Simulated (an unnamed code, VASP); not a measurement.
MnPb3 in VASP and in the unnamed code

```
Pb Mn
1.0
     4.80615    0.00000    0.00000
     0.00000    4.80615    0.00000
     0.00000    0.00000    4.80615
Pb Mn
3 1
Direct
  0.00000 0.50000 0.50000
  0.50000 0.00000 0.50000
  0.50000 0.50000 0.00000
  0.00000 0.00000 0.00000
```

Alike in both runs: task single point; functional PBE; k mesh 10 × 10 × 10; occupations gaussian, width 0.1 eV; no spin polarisation.

|  | VASP | unnamed code |
| --- | --- | --- |
| version | VASP 6.6.1 | unnamed code |
| potentials or method | VASP PAW PBE potentials, release 64 (Pb_d, Mn_pv) | scalar-relativistic, plane waves, PAW |
| plane-wave cutoff (eV) | 520 | 420 |
| valence electrons in the cell | 55 | 57 |

|  | VASP | unnamed code | unnamed code less VASP |
| --- | --- | --- | --- |
| gap on the k mesh at the Fermi level (eV) | none | none | - |
| pressure (GPa) | -3.8 | -3.8 | +0.03 |

A gap of «none» marks a metal or a gap that the smearing closes. VASP's potentials hold 55 valence electrons a cell and the unnamed code's 57, so a difference there can come from the potentials and not from the codes.

Neither program's run includes spin-orbit coupling.

Time and hardware:

- unnamed code: 13 s of wall time on 1 thread of an Arm Neoverse V1, started by `dft run input.yaml --threads 1 --pin off --max-ram 2560MiB --backend cpu --events-out ev --progress --plain --runs-dir out`.

Each time is that of a single run on a shared host, so it is rough. A run may also have computed things that aren't shown. The unnamed code was a development build.
